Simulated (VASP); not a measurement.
# TiSe2 in VASP: notebook, part 2 of 3

VASP 6.6.1.

## (5) Single point, r2SCAN+D3(BJ)

This run uses another cell than the first one.

POSCAR reads:

```
TiSe2
1.0
    3.4798920240      0.0000000000      0.0000000000
   -1.7399460120      3.0136748960      0.0000000000
    0.0000000000      0.0000000000     38.1050423530
Se Ti
4 2
Direct
    0.6666666667      0.3333333333      0.3812162300
    0.3333333333      0.6666666667      0.4631729706
    0.6666666667      0.3333333333      0.5368270294
    0.3333333333      0.6666666667      0.6187837700
    0.0000000000      0.0000000000      0.4224484927
    0.0000000000      0.0000000000      0.5775515073
```

INCAR.step1 reads:

```
ALGO     = Normal         # electronic algorithm
DIPOL    = 0.5 0.5 0.500
EDIFF    = 1E-5           # SCF threshold, eV
ENCUT    = 440            # plane-wave cutoff, eV
GGA      = PE             # functional
GGA_COMPAT= False        
IDIPOL   = 3            
ISMEAR   = 0              # smearing method
LASPH    = True           # aspherical terms in the spheres
LCHARG   = False          # write CHGCAR
LDIPOL   = True         
LREAL    = False          # projectors in reciprocal space
LWAVE    = True           # write WAVECAR
NBANDS   = 33             # bands
NELM     = 120            # most SCF steps
NELMDL   = -8           
PREC     = Accurate       # precision mode
SIGMA    = 0.05           # smearing width, eV
```

INCAR.step2 reads:

```
ALGO     = Normal         # electronic algorithm
DIPOL    = 0.5 0.5 0.500
EDIFF    = 1E-6           # SCF threshold, eV
ENCUT    = 440            # plane-wave cutoff, eV
GGA_COMPAT= False        
IDIPOL   = 3            
ISIF     = 2              # what is computed and relaxed
ISMEAR   = 0              # smearing method
ISTART   = 1            
IVDW     = 12             # dispersion correction
LASPH    = True           # aspherical terms in the spheres
LCHARG   = False          # write CHGCAR
LDIPOL   = True         
LMIXTAU  = True         
LREAL    = False          # projectors in reciprocal space
LWAVE    = False          # write WAVECAR
METAGGA  = R2SCAN         # meta-GGA
NBANDS   = 33             # bands
NELM     = 120            # most SCF steps
PREC     = Accurate       # precision mode
SIGMA    = 0.05           # smearing width, eV
VDW_A1   = 0.49484001   
VDW_A2   = 5.73083694   
VDW_S6   = 1.0          
VDW_S8   = 0.78981345
```

KPOINTS reads:

```
k-points
0
Gamma
  12 12 1
```

Potentials or basis: VASP PAW PBE potentials, release 64 (Se, Ti_sv).

The run is started by

```console
$ cat potpaw_PBE.64/Se/POTCAR potpaw_PBE.64/Ti_sv/POTCAR > POTCAR
$ cp INCAR.step1 INCAR
$ mpirun -np 1 vasp_std > vasp.out
$ cp INCAR.step2 INCAR
$ mpirun -np 1 vasp_std > vasp.out
```

OUTCAR:

```text
EDIFF = 1E-6
   ENCUT = 440
   ISIF = 2
   ISMEAR = 0
   ISTART = 1
   IVDW = 12
   LASPH = True
   LREAL = False
   METAGGA = R2SCAN
   NELM = 120
   PREC = Accurate
 IVDW          = 12

 ion  position               nearest neighbor table
   1  0.667  0.333  0.381-   5 2.55   5 2.55   5 2.55
   2  0.333  0.667  0.463-   5 2.54   5 2.54   5 2.54
   3  0.667  0.333  0.537-   6 2.54   6 2.54   6 2.54
   4  0.333  0.667  0.619-   6 2.55   6 2.55   6 2.55
   5  0.000  0.000  0.422-   2 2.54   2 2.54   2 2.54   1 2.55   1 2.55   1 2.55
   6  0.000  0.000  0.578-   3 2.54   3 2.54   3 2.54   4 2.55   4 2.55   4 2.55

  LATTYP: Found a hexagonal cell.
 ALAT       =     3.4798920240
 C/A-ratio  =    10.9500645682

  Lattice vectors:

 A1 = (   3.4798920240,   0.0000000000,   0.0000000000)
 A2 = (  -1.7399460120,   3.0136748960,   0.0000000000)
 A3 = (   0.0000000000,   0.0000000000,  38.1050423530)

Analysis of symmetry for initial positions (statically):
=====================================================================
 Subroutine PRICEL returns:
 Original cell was already a primitive cell.

 Routine SETGRP: Setting up the symmetry group for a
 hexagonal supercell.

 Subroutine GETGRP returns: Found 12 space group operations
 (whereof 12 operations were pure point group operations)
 out of a pool of 24 trial point group operations.

The static configuration has the point symmetry D_3d.

Analysis of symmetry for dynamics (positions and initial velocities):
=====================================================================
 Subroutine PRICEL returns:
 Original cell was already a primitive cell.

 Routine SETGRP: Setting up the symmetry group for a
 hexagonal supercell.

 Subroutine GETGRP returns: Found 12 space group operations
 (whereof 12 operations were pure point group operations)
 out of a pool of 24 trial point group operations.

The dynamic configuration has the point symmetry D_3d.

 Subroutine INISYM returns: Found 12 space group operations
[... 127 lines left out ...]
   IVDW    =    12    specifies the selected vdW correction
   LEPSILON=     F    determine dielectric tensor
   LRPA    =     F    only Hartree local field effects (RPA)
 non-spin polarized calculation
 Gauss-broadening in eV      SIGMA  =   0.05
  energy-cutoff  :      440.00
  volume of cell :      399.62
 maximum number of plane-waves:      8454
 NGX is ok and might be reduce to    24

 number of electron      47.9999986 magnetization

 dipolmoment           0.000000      0.000000      0.000000 electrons x Angstroem

 Free energy of the ion-electron system (eV)
  ---------------------------------------------------
  ext. energy  EPLUGINS =         0.00000000
  ---------------------------------------------------
  free energy    TOTEN  =       -90.79806982 eV

  energy without entropy =      -90.79567480  energy(sigma->0) =      -90.79687231

 E-fermi :  -2.1754     XC(G=0):  -3.5571

 val. band max:       -2.1957630469   @ k =   0.0833   0.0000   0.0000
 cond. band min:      -2.1741760581   @ k =   0.4167   0.0000   0.0000
 fundamental gap:      0.0215869887
 Fermi energy:        -2.1754037092

 k-point     1 :       0.0000    0.0000    0.0000
  band No.  band energies     occupation
      1     -62.2417      2.00000
      2     -62.2416      2.00000
      3     -37.4256      2.00000
      4     -37.4255      2.00000
      5     -37.4079      2.00000
      6     -37.4079      2.00000
[... 673 lines left out ...]
     32       0.6646      0.00000
     33       1.1457      0.00000

------------------------ aborting loop because EDIFF is reached ----------------------------------------

 vacuum level on the upper side and lower side of the slab       (xc-potential included)         0.003         0.003

 Edisp (eV)   -0.98017

 E8    (eV) :    -0.3451

  FORCE on cell =-STRESS in cart. coord.  units (eV):
  Direction    XX          YY          ZZ          XY          YZ          ZX
  --------------------------------------------------------------------------------------
  -------------------------------------------------------------------------------------
  Total       1.57557     1.57557    -0.60743    -0.00000     0.00000     0.00000
  in kB       6.31691     6.31691    -2.43537    -0.00000     0.00000     0.00000
  external pressure =        3.40 kB  Pullay stress =        0.00 kB

 VOLUME and BASIS-vectors are now :
 -----------------------------------------------------------------------------
  energy-cutoff  :      440.00
  volume of cell :      399.62
      direct lattice vectors                 reciprocal lattice vectors
     3.479892024  0.000000000  0.000000000     0.287365238  0.165910398  0.000000000
    -1.739946012  3.013674896  0.000000000     0.000000000  0.331820795  0.000000000
     0.000000000  0.000000000 38.105042353     0.000000000  0.000000000  0.026243246

 POSITION                                       TOTAL-FORCE (eV/Angst)
 -----------------------------------------------------------------------------------
      1.73995      1.00456     14.52626         0.000000     -0.000000      0.187228
     -0.00000      2.00912     17.64923        -0.000000     -0.000000     -0.279125
      1.73995      1.00456     20.45582         0.000000      0.000000      0.279125
     -0.00000      2.00912     23.57878        -0.000000     -0.000000     -0.187228
      0.00000      0.00000     16.09742        -0.000000     -0.000000     -0.075004
      0.00000      0.00000     22.00762         0.000000      0.000000      0.075004
 -----------------------------------------------------------------------------------
    total drift:                               -0.000000     -0.000000      0.000000

  FREE ENERGIE OF THE ION-ELECTRON SYSTEM (eV)
  ---------------------------------------------------
  free  energy   TOTEN  =       -91.7782379374 eV

  energy  without entropy=      -91.7758429196  energy(sigma->0) =      -91.77704043

 vacuum level on the upper side and lower side of the slab         3.306         3.306
```

OUTCAR.step1:

```text
EDIFF = 1E-5
   ENCUT = 440
   GGA = PE
   ISMEAR = 0
   LASPH = True
   LREAL = False
   NELM = 120
   NELMDL = -8
   PREC = Accurate

[... 918 lines left out ...]
      0.00000      0.00000     22.00762         0.000000      0.000000      0.081242
 -----------------------------------------------------------------------------------
    total drift:                               -0.000000     -0.000000      0.000000

  FREE ENERGIE OF THE ION-ELECTRON SYSTEM (eV)
  ---------------------------------------------------
  free  energy   TOTEN  =       -36.3138970966 eV

  energy  without entropy=      -36.3119338790  energy(sigma->0) =      -36.31291549

 vacuum level on the upper side and lower side of the slab         3.275         3.275
```

OSZICAR.step1:

```text
N       E                     dE             d eps       ncg     rms          rms(c)
DAV:   1     0.415656211946E+03    0.41566E+03   -0.19640E+04  1550   0.105E+03
DAV:   2     0.170142926239E+02   -0.39864E+03   -0.38613E+03  1673   0.297E+02
DAV:   3    -0.357303166182E+02   -0.52745E+02   -0.51809E+02  1890   0.102E+02
DAV:   4    -0.417434821724E+02   -0.60132E+01   -0.59934E+01  1994   0.296E+01
[... 16 lines left out ...]
DAV:  21    -0.363138010140E+02   -0.11810E-03   -0.98930E-06   974   0.260E-02    0.473E-03
DAV:  22    -0.363138331173E+02   -0.32103E-04   -0.33766E-06   894   0.861E-03    0.373E-03
DAV:  23    -0.363138655492E+02   -0.32432E-04   -0.17432E-06   786   0.925E-03    0.377E-03
DAV:  24    -0.363138909603E+02   -0.25411E-04   -0.23262E-06   920   0.730E-03    0.151E-03
DAV:  25    -0.363138970966E+02   -0.61363E-05   -0.27692E-07   703   0.212E-03
   1 F= -.36313897E+02 E0= -.36312915E+02  d E =-.196322E-02
```

Wall time 37 min (1 thread of Oxide Virtual Turin-like, shared host); peak memory 0.49 GiB.

Results:

| Item | Value |
| --- | --- |
| Free energy | -91.7782 eV |
| Largest force | 0.279 eV/Å |
| Band gap on the k mesh | zero (bands 24 and 25 overlap by 0.56 eV) |
| Dispersion energy per atom | -0.163 eV |

Forces on the atoms (eV/Å):
```
Se   0.000  0.000  0.187
Se   0.000  0.000 -0.279
Se   0.000  0.000  0.279
Se   0.000  0.000 -0.187
Ti   0.000  0.000 -0.075
Ti   0.000  0.000  0.075
```

Caveat: the PAW data sets were made with another functional, which shifts forces and pressure a little.

(Continued in part 3 of 3.)

The gap in the log of VASP goes by the Fermi energy; the results here count the filled bands.